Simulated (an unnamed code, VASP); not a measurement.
**ScAl3 in VASP and in the unnamed code**

```
Al Sc
1.0
     4.10547    0.00000    0.00000
     0.00000    4.10547    0.00000
     0.00000    0.00000    4.10547
Al Sc
3 1
Direct
  0.00000 0.50000 0.50000
  0.50000 0.00000 0.50000
  0.50000 0.50000 0.00000
  0.00000 0.00000 0.00000
```

Alike in both runs: functional PBE; k mesh 16 × 16 × 16; occupations gaussian, width 0.1 eV; no spin polarisation.

The unnamed code relaxed the structure, and its values are those at the end. VASP's run is a single point on that final structure, the one shown.

|  | VASP | unnamed code |
| --- | --- | --- |
| version | VASP 6.6.1 | unnamed code |
| potentials or method | VASP PAW PBE potentials, release 64 (Al, Sc_sv) | scalar-relativistic, plane waves, PAW |
| plane-wave cutoff (eV) | 520 | 420 |
| valence electrons in the cell | 20 | 20 |

```csv
,VASP,unnamed code,unnamed code less VASP
gap on the k mesh at the Fermi level (eV),none,none,-
pressure (GPa),0.0,0.0,-0.03
```

A gap of «none» marks a metal or a gap that the smearing closes.

Time and hardware:

- unnamed code: 21 s of wall time on 4 threads of an Arm Neoverse N1, started by `dft run input.yaml --threads 4 --pin off --max-ram 8192MiB --backend cpu --events-out ev --progress --plain --runs-dir out`.

Each time is that of a single run on a shared host, so it is rough. The unnamed code's time covers its whole relaxation, of 4 steps. The unnamed code was a development build. These times show the scale of the cost.
